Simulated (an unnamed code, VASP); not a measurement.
## CsB3: VASP beside the unnamed code

```
CELL_PARAMETERS angstrom
7.34508 0.00000 0.00000
-3.67254 6.36102 0.00000
0.00000 0.00000 5.99726
ATOMIC_POSITIONS crystal
Cs 0.66667 0.33333 0.25000
Cs 0.33333 0.66667 0.75000
B 0.16667 0.83333 0.25000
B 0.16667 0.33333 0.25000
B 0.66667 0.83333 0.25000
B 0.33333 0.16667 0.75000
B 0.83333 0.66667 0.75000
B 0.83333 0.16667 0.75000
```

Alike in both runs: task relaxation of cell and atoms; functional PBE; k mesh 3 × 3 × 4; occupations gaussian, width 0.1 eV; no spin polarisation.

|  | VASP | unnamed code |
| --- | --- | --- |
| version | VASP 6.6.1 | unnamed code |
| potentials or method | VASP PAW PBE potentials, release 64 (Cs_sv, B), cutoff 600 eV | scalar-relativistic, plane waves, PAW |
| valence electrons in the cell | 36 | 36 |

```tsv
	VASP	unnamed code	unnamed code less VASP
gap on the k mesh at the Fermi level, each at its own relaxed structure (eV)	none	none	-
relaxed volume (Å³/atom)	17.26	17.27	+0.012
relaxed cell length with the largest relative difference (Å)	3.364	3.360	-0.0040
```

A gap of «none» marks a metal or a gap that the smearing closes.

Spin-orbit coupling is off throughout. Noted on VASP's run: the volume moved by over 15 %.

Run times:

- unnamed code: 154 s of wall time on 1 thread of an Arm Neoverse N1, started by `dft run input.yaml --threads 1 --pin off --max-ram 2048MiB --backend cpu --events-out ev --progress --plain --runs-dir out`.

Each time is that of a single run on a shared host, so it is rough. The unnamed code's time covers its whole relaxation, of 18 steps. The unnamed code was a development build. These times show the scale of the cost.
